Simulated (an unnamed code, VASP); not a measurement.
# CoBr3 in VASP and in the unnamed code

```
Co Br
1.0
     5.28402    0.00000    0.00000
     0.00000    5.28402    0.00000
     0.00000    0.00000    5.28402
Co Br
1 3
Direct
  0.00000 0.00000 0.00000
  0.50000 0.00000 0.00000
  0.00000 0.00000 0.50000
  0.00000 0.50000 0.00000
```

Alike in both runs: task single point; functional PBE; k mesh 6 × 6 × 6; occupations gaussian, width 0.05 eV; collinear spin; Hubbard terms Co d U = 3.3 eV.

|  | VASP | unnamed code |
| --- | --- | --- |
| version | VASP 6.6.1 | unnamed code |
| potentials or method | VASP PAW PBE potentials, release 64 (Co, Br) | scalar-relativistic, plane waves, PAW |
| plane-wave cutoff (eV) | 520 | 420 |
| valence electrons in the cell | 30 | 38 |

```csv
,VASP,unnamed code,unnamed code less VASP
gap on the k mesh at the Fermi level (eV),none,none,-
pressure (GPa),-2.1,-1.8,+0.30
net moment per atom (μB),0.96,0.56,-0.403
size of the moment on the site where the two differ most (μB),0.32,0.12,-0.197
```

The net moments are unlike, so the other rows may belong to different states. Site moments also hang on the region over which each program counts them. The programs project onto different local orbitals, so the same U acts differently, and such runs can settle in different states. A gap of «none» marks a metal or a gap that the smearing closes. VASP's potentials hold 30 valence electrons a cell and the unnamed code's 38, so a difference there can come from the potentials and not from the codes. The unnamed code's warnings: filled band counts differ across k points, symmetry narrowed by occupation matrices.

Cost of the runs:

- unnamed code: 36 s of wall time on 2 threads of an Arm Neoverse V2, started by `dft run input.yaml --threads 2 --pin off --max-ram 2662MiB --backend cpu --events-out ev --progress --plain --runs-dir out`.

Each time is that of a single run on a host shared with other jobs, which can slow it. A run may also have computed things that aren't shown. The unnamed code was a development build.
